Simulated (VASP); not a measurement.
# Al5Cl (P-43m) in VASP: single point with PBE

Aim: the single point of Al5Cl with PBE.

Everything below comes from runs of VASP 6.6.1. Logs are shortened: lines on timing, memory, paths and dates and some standing lists are left out, and cuts for length are marked.

**1. The cell of the first run**

It takes space group P-43m (No. 215, cubic). The conventional cell has a = 5.599 Å, b = 5.599 Å, c = 5.599 Å, α = 90.00°, β = 90.00°, γ = 90.00°. Within 3.1 Å of Al (site symmetry 3m) lie 1 Cl at 2.38 Å and 1 Al at 2.47 Å. Within 3.3 Å of Al (site symmetry -43m) lie 4 Al at 2.47 Å. Within 3.1 Å of Cl (site symmetry -43m) lie 4 Al at 2.38 Å.

The cell was generated, and may not be a known phase.

**2. Single point, PBE**

File INCAR:

```
PREC = Accurate ; ENCUT = 500
EDIFF = 1E-6 ; ISMEAR = 0
SIGMA = 0.1 ; LREAL = False
LASPH = True ; NELM = 120
ALGO = Normal ; ISIF = 2
LWAVE = False ; LCHARG = True
GGA = PE ; LELF = True
LVHAR = True ; NBANDS = 20
GGA_COMPAT = False
```

File KPOINTS:

```
regular mesh
0
Gamma
  4 4 4
```

File POSCAR:

```
Al5Cl
1.0
    5.5989956792      0.0000000000      0.0000000000
    0.0000000000      5.5989956792      0.0000000000
    0.0000000000      0.0000000000      5.5989956792
Al Cl
5 1
Direct
    0.2545643317      0.2545643317      0.2545643317
    0.7454356683      0.7454356683      0.2545643317
    0.7454356683      0.2545643317      0.7454356683
    0.2545643317      0.7454356683      0.7454356683
    0.0000000000      0.0000000000      0.0000000000
    0.5000000000      0.5000000000      0.5000000000
```

Potentials or basis: VASP PAW PBE potentials, release 64 (Al, Cl).

Launch:

```console
$ cat potpaw_PBE.64/Al/POTCAR potpaw_PBE.64/Cl/POTCAR > POTCAR
$ mpirun -np 1 vasp_std > vasp.out
```

OUTCAR:

```text
PREC = Accurate
   ENCUT = 500
   EDIFF = 1E-6
   ISMEAR = 0
   LREAL = False
   LASPH = True
   NELM = 120
   ISIF = 2
   GGA = PE

 ion  position               nearest neighbor table
   1  0.255  0.255  0.255-   6 2.38   5 2.47
   2  0.745  0.745  0.255-   6 2.38   5 2.47
   3  0.745  0.255  0.745-   6 2.38   5 2.47
   4  0.255  0.745  0.745-   6 2.38   5 2.47
   5  0.000  0.000  0.000-   1 2.47   2 2.47   3 2.47   4 2.47
   6  0.500  0.500  0.500-   1 2.38   2 2.38   3 2.38   4 2.38

  LATTYP: Found a simple cubic cell.
 ALAT       =     5.5989956792

  Lattice vectors:

 A1 = (   5.5989956792,   0.0000000000,   0.0000000000)
 A2 = (   0.0000000000,   5.5989956792,   0.0000000000)
 A3 = (   0.0000000000,   0.0000000000,   5.5989956792)

Analysis of symmetry for initial positions (statically):
=====================================================================
 Subroutine PRICEL returns:
 Original cell was already a primitive cell.

 Routine SETGRP: Setting up the symmetry group for a
 simple cubic supercell.

 Subroutine GETGRP returns: Found 24 space group operations
 (whereof 24 operations were pure point group operations)
 out of a pool of 48 trial point group operations.

The static configuration has the point symmetry T_d .

Analysis of symmetry for dynamics (positions and initial velocities):
=====================================================================
 Subroutine PRICEL returns:
 Original cell was already a primitive cell.

 Routine SETGRP: Setting up the symmetry group for a
 simple cubic supercell.

 Subroutine GETGRP returns: Found 24 space group operations
 (whereof 24 operations were pure point group operations)
 out of a pool of 48 trial point group operations.

The dynamic configuration has the point symmetry T_d .

 Subroutine INISYM returns: Found 24 space group operations
 (whereof 24 operations are pure point group operations),
 and found     1 'primitive' translations

----------------------------------------------------------------------------------------

                                     Primitive cell

  volume of cell :     175.5215

  direct lattice vectors                    reciprocal lattice vectors
     5.598995679  0.000000000  0.000000000     0.178603460  0.000000000  0.000000000
     0.000000000  5.598995679  0.000000000     0.000000000  0.178603460  0.000000000
     0.000000000  0.000000000  5.598995679     0.000000000  0.000000000  0.178603460

  length of vectors
     5.598995679  5.598995679  5.598995679     0.178603460  0.178603460  0.178603460

  position of ions in fractional coordinates (direct lattice)
     0.254564332  0.254564332  0.254564332
     0.745435668  0.745435668  0.254564332
     0.745435668  0.254564332  0.745435668
     0.254564332  0.745435668  0.745435668
     0.000000000  0.000000000  0.000000000
     0.500000000  0.500000000  0.500000000

  ion indices of the primitive-cell ions
   primitive index   ion index
                 1           1
                 2           2
                 3           3
                 4           4
                 5           5
                 6           6

----------------------------------------------------------------------------------------

 KPOINTS: regular mesh

Automatic generation of k-mesh.
 Grid dimensions read from file:
 generate k-points for:    4    4    4

 Generating k-lattice:

  Cartesian coordinates                     Fractional coordinates (reciprocal lattice)
     0.044650865  0.000000000  0.000000000     0.250000000  0.000000000  0.000000000
     0.000000000  0.044650865  0.000000000     0.000000000  0.250000000  0.000000000
     0.000000000  0.000000000  0.044650865     0.000000000  0.000000000  0.250000000

  Length of vectors
     0.044650865  0.044650865  0.044650865

  Shift w.r.t. Gamma in fractional coordinates (k-lattice)
     0.000000000  0.000000000  0.000000000

 Subroutine IBZKPT returns following result:
 ===========================================

 Found     10 irreducible k-points:

 Following reciprocal coordinates:
            Coordinates               Weight
  0.000000  0.000000  0.000000      1.000000
  0.250000  0.000000  0.000000      6.000000
  0.500000  0.000000  0.000000      3.000000
  0.250000  0.250000  0.000000     12.000000
  0.500000  0.250000  0.000000     12.000000
  0.500000  0.500000  0.000000      3.000000
  0.250000  0.250000  0.250000      8.000000
  0.500000  0.250000  0.250000     12.000000
  0.500000  0.500000  0.250000      6.000000
  0.500000  0.500000  0.500000      1.000000
   k-points           NKPTS =     10   k-points in BZ     NKDIM =     10   number of bands    NBANDS=     20
   number of dos      NEDOS =    301   number of ions     NIONS =      6
   total plane-waves  NPLWV =  74088
   dimension x,y,z NGX =    42 NGY =   42 NGZ =   42
   dimension x,y,z NGXF=    84 NGYF=   84 NGZF=   84
   ions per type =               5   1
   NGX,Y,Z   is equivalent  to a cutoff of  12.47, 12.47, 12.47 a.u.
   NGXF,Y,Z  is equivalent  to a cutoff of  24.94, 24.94, 24.94 a.u.
 SYSTEM =  unknown system
   PREC   = accura    normal or accurate (medium, high low for compatibility)
   ISTART =      0    job   : 0-new  1-cont  2-samecut
   ICHARG =      2    charge: 1-file 2-atom 10-const
   ISPIN  =      1    spin polarized calculation?
   LNONCOLLINEAR =      F non collinear calculations
   LSORBIT =      F    spin-orbit coupling
   LASPH  =      T    aspherical Exc in radial PAW
   ENCUT  =  500.0 eV  36.75 Ry    6.06 a.u.  10.21 10.21 10.21*2*pi/ulx,y,z
   NELM   =    120;   NELMIN=  2; NELMDL= -5     # of ELM steps
   EDIFF  = 0.1E-05   stopping-criterion for ELM
   LREAL  =      F    real-space projection
   EDIFFG = 0.1E-04   stopping-criterion for IOM
   NSW    =      0    number of steps for IOM
   IBRION =     -1    ionic relax: 0-MD 1-quasi-New 2-CG
   NFREE  =      0    steps in history (QN), initial steepest desc. (CG)
   ISIF   =      2    stress and relaxation
   ISYM   =      2    0-nonsym 1-usesym 2-fastsym
   POTIM  = 0.5000    time-step for ionic-motion
   TEBEG  =    0.0;   TEEND  =   0.0 temperature during run
   PSTRESS=    0.0 pullay stress
   NELECT =      22.0000    total number of electrons
   NUPDOWN=      -1.0000    fix difference up-down
   EMIN   =  10.00;   EMAX   =-10.00  energy-range for DOS
   EFERMI =   0.00;   METHOD = LEGACY
   ISMEAR =     0;   SIGMA  =   0.10  broadening in eV -4-tet -1-fermi 0-gaus
   EFERMI_NEDOS =   21; number of points for ismear=-14 and -15
   IALGO  =     38    algorithm
   IMIX   =      4    mixing-type and parameters
     AMIX     =   0.40;   BMIX     =  1.00
     AMIX_MAG =   1.60;   BMIX_MAG =  1.00
  volume/ion in A,a.u.               =      29.25       197.41
  Fermi-wavevector in a.u.,A,eV,Ry     =   0.819292  1.548238  9.132775  0.671240
  Thomas-Fermi vector in A             =   1.930071
   LORBIT       =      0    0 simple, 1 ext, 2 COOP (PROOUT), +10 PAW based schemes
   GGA     = PE    functional components
   LHFCALC =     F    Hartree Fock is set to
   AEXX    =    0.0000 exact exchange contribution
   IVDW    =     0    specifies the selected vdW correction
   LEPSILON=     F    determine dielectric tensor
   LRPA    =     F    only Hartree local field effects (RPA)
 non-spin polarized calculation
 Gauss-broadening in eV      SIGMA  =   0.10
  energy-cutoff  :      500.00
  volume of cell :      175.52
 maximum number of plane-waves:      4492
 NGX is ok and might be reduce to    42

 number of electron      21.9999997 magnetization

 Free energy of the ion-electron system (eV)
  ---------------------------------------------------
  ext. energy  EPLUGINS =         0.00000000
  ---------------------------------------------------
  free energy    TOTEN  =       -14.81022780 eV

  energy without entropy =      -14.80053683  energy(sigma->0) =      -14.80538232

 E-fermi :   3.1450     XC(G=0):  -8.0332

 val. band max:        3.1144365765   @ k =   0.5000   0.2500   0.0000
 cond. band min:       3.4017983942   @ k =   0.2500   0.2500   0.2500
 fundamental gap:      0.2873618177
 Fermi energy:         3.1449766010

 k-point     1 :       0.0000    0.0000    0.0000
  band No.  band energies     occupation
      1     -15.8309      2.00000
      2      -4.8327      2.00000
      3      -4.8327      2.00000
      4      -4.8327      2.00000
      5      -4.2501      2.00000
      6       0.0869      2.00000
[... 12 lines left out ...]
     19       6.8031      0.00000
     20       6.8557      0.00000

 k-point     2 :       0.2500    0.0000    0.0000
  band No.  band energies     occupation
      1     -15.8288      2.00000
      2      -5.0906      2.00000
      3      -4.8169      2.00000
      4      -4.8169      2.00000
      5      -3.8189      2.00000
      6      -1.0485      2.00000
[... 12 lines left out ...]
     19       6.9061      0.00000
     20       6.9862      0.00000

 k-point     3 :       0.5000    0.0000    0.0000
  band No.  band energies     occupation
      1     -15.8267      2.00000
      2      -5.2496      2.00000
      3      -4.8009      2.00000
      4      -4.8009      2.00000
      5      -3.3530      2.00000
      6      -1.8540      2.00000
[... 12 lines left out ...]
     19       7.4272      0.00000
     20       7.8831      0.00000

 k-point     4 :       0.2500    0.2500    0.0000
  band No.  band energies     occupation
      1     -15.8267      2.00000
      2      -5.0791      2.00000
      3      -4.9353      2.00000
      4      -4.8092      2.00000
      5      -3.6083      2.00000
      6      -1.0973      2.00000
[... 107 lines left out ...]
 k-point     9 :       0.5000    0.5000    0.2500
  band No.  band energies     occupation
      1     -15.8207      2.00000
      2      -5.0044      2.00000
      3      -5.0044      2.00000
      4      -4.9009      2.00000
      5      -3.3713      2.00000
      6      -0.8378      2.00000
[... 12 lines left out ...]
     19       6.3435      0.00000
     20       6.9138      0.00000

 k-point    10 :       0.5000    0.5000    0.5000
  band No.  band energies     occupation
      1     -15.8188      2.00000
      2      -4.9727      2.00000
      3      -4.9727      2.00000
      4      -4.9727      2.00000
      5      -3.2561      2.00000
      6      -0.9187      2.00000
[... 12 lines left out ...]
     19       7.3354      0.00000
     20       7.3354      0.00000

------------------------ aborting loop because EDIFF is reached ----------------------------------------

  FORCE on cell =-STRESS in cart. coord.  units (eV):
  Direction    XX          YY          ZZ          XY          YZ          ZX
  --------------------------------------------------------------------------------------
  -------------------------------------------------------------------------------------
  Total        0.1976814      0.1976814      0.1976814     -0.0000000     -0.0000000     -0.0000000
  in kB        1.8044546      1.8044546      1.8044546     -0.0000000     -0.0000000     -0.0000000
  external PRESSURE =       1.8044546 kB  Pullay stress =       0.0000000 kB

 VOLUME and BASIS-vectors are now :
 -----------------------------------------------------------------------------
  energy-cutoff  :      500.00
  volume of cell :      175.52
      direct lattice vectors                 reciprocal lattice vectors
     5.598995679  0.000000000  0.000000000     0.178603460  0.000000000  0.000000000
     0.000000000  5.598995679  0.000000000     0.000000000  0.178603460  0.000000000
     0.000000000  0.000000000  5.598995679     0.000000000  0.000000000  0.178603460

 POSITION                                       TOTAL-FORCE (eV/Angst)
 -----------------------------------------------------------------------------------
      1.42530      1.42530      1.42530        -0.002909     -0.002909     -0.002909
      4.17369      4.17369      1.42530         0.002909      0.002909     -0.002909
      4.17369      1.42530      4.17369         0.002909     -0.002909      0.002909
      1.42530      4.17369      4.17369        -0.002909      0.002909      0.002909
      0.00000      0.00000      0.00000        -0.000000      0.000000     -0.000000
      2.79950      2.79950      2.79950        -0.000000     -0.000000     -0.000000
 -----------------------------------------------------------------------------------
    total drift:                               -0.000000     -0.000000      0.000000

  FREE ENERGIE OF THE ION-ELECTRON SYSTEM (eV)
  ---------------------------------------------------
  free  energy   TOTEN  =       -14.8102278044 eV

  energy  without entropy=      -14.8005368261  energy(sigma->0) =      -14.80538232
```

Run time: 42 s. Hardware: 1 thread of Intel Xeon (Emerald Rapids), shared host; peak memory 0.26 GiB.

Results:

```
Free energy            : -14.8102 eV
Pressure               : 0.2 GPa
Largest force          : 0.005 eV/Å
Band gap on the k mesh : zero (bands 11 and 12 overlap by 0.33 eV)
```

Forces on the atoms (eV/Å):
```
Al  -0.003 -0.003 -0.003
Al   0.003  0.003 -0.003
Al   0.003 -0.003  0.003
Al  -0.003  0.003  0.003
Al   0.000  0.000  0.000
Cl   0.000  0.000  0.000
```

The gap in the log of VASP goes by the Fermi energy; the results here count the filled bands.